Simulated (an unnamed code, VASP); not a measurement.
## Two plane-wave programs on RbNa3Te2

```
CELL_PARAMETERS angstrom
6.37647 0.00000 0.00000
-3.18823 5.52218 0.00000
0.00000 0.00000 4.95946
ATOMIC_POSITIONS crystal
Rb 0.00000 0.00000 0.00000
Na 0.50000 0.00000 0.50000
Na 0.50000 0.50000 0.50000
Na 0.00000 0.50000 0.50000
Te 0.66667 0.33333 0.00000
Te 0.33333 0.66667 0.00000
```

Change from the starting cell: species swapped into the CeAl3Pd2 type (P6/mmm, No. 191).

Alike in both runs: task relaxation of cell and atoms; functional PBE; k mesh 3 × 3 × 4; occupations gaussian, width 0.1 eV; no spin polarisation.

|  | VASP | unnamed code |
| --- | --- | --- |
| version | VASP 6.6.1 | unnamed code |
| potentials or method | VASP PAW PBE potentials, release 64 (Rb_sv, Na_pv, Te), cutoff 600 eV | scalar-relativistic, plane waves, PAW |
| valence electrons in the cell | 42 | 68 |

```tsv
	VASP	unnamed code	unnamed code less VASP
gap on the k mesh at the Fermi level, each at its own relaxed structure (eV)	none	none	-
relaxed volume (Å³/atom)	37.48	36.89	-0.587
relaxed cell length with the largest relative difference (Å)	7.524	7.468	-0.0561
```

A gap of «none» marks a metal or a gap that the smearing closes. VASP's potentials hold 42 valence electrons a cell and the unnamed code's 68, so a difference there can come from the potentials and not from the codes.

The k mesh is coarse, so the values compare programs but aren't converged. Neither program's run includes spin-orbit coupling. Noted on VASP's run: the volume moved by over 15 %.

Time and hardware:

- unnamed code: 57 s of wall time on 1 thread of an Intel Xeon Platinum 8259CL (Skylake/Cascade Lake), started by `dft run input.yaml --threads 1 --pin off --max-ram 2560MiB --backend cpu --events-out ev --progress --plain --runs-dir out`.

Each run was timed once on a host shared with other jobs, which can slow it. The unnamed code's time covers its whole relaxation, of 8 steps. The unnamed code was a development build. These times show the scale of the cost.
